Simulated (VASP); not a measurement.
TePt: single point with PBE

Crystal: TePt.

```
Te Pt
1.0
     0.00000    2.87303    2.87303
     2.87303    0.00000    2.87303
     2.87303    2.87303    0.00000
Te Pt
1 1
Direct
  0.75000 0.75000 0.75000
  0.00000 0.00000 0.00000
```

- Program: VASP 6.6.1
- Task: single point
- Functional: PBE
- Potentials or basis: VASP PAW PBE potentials, release 64 (Te, Pt)
- Cutoff: 500 eV
- k mesh: 5 × 5 × 5
- Occupations: fermi-dirac, width 0.03 eV
- Spin: no spin polarisation
- Dipole correction: no
- Further INCAR settings: ALGO = Normal; EDIFF = 1e-06; NBANDS = 15

* Pressure: 17.7 GPa
* Band gap on the k mesh: zero (bands 8 and 9 overlap by 4.41 eV)

Levels at points of the mesh, in eV from the Fermi level:
```tsv
k point	band 4	band 5	band 6	band 7	band 8	band 9	band 10	band 11	band 12	band 13
(0.00, 0.00, 0.00)	-5.88	-3.57	-3.57	2.30	3.11	3.11	3.11	5.66	5.66	5.66
```

Wall time 5.1 s on 1 thread of AMD EPYC 9R45 96-Core Processor (Zen 5), on a shared host, peak memory 0.13 GiB.

Caveat: the k points lie up to 0.38 Å⁻¹ apart, too coarse for converged energies and pressures of a metal; spin-orbit coupling is left out, which moves the levels of the heavy elements.
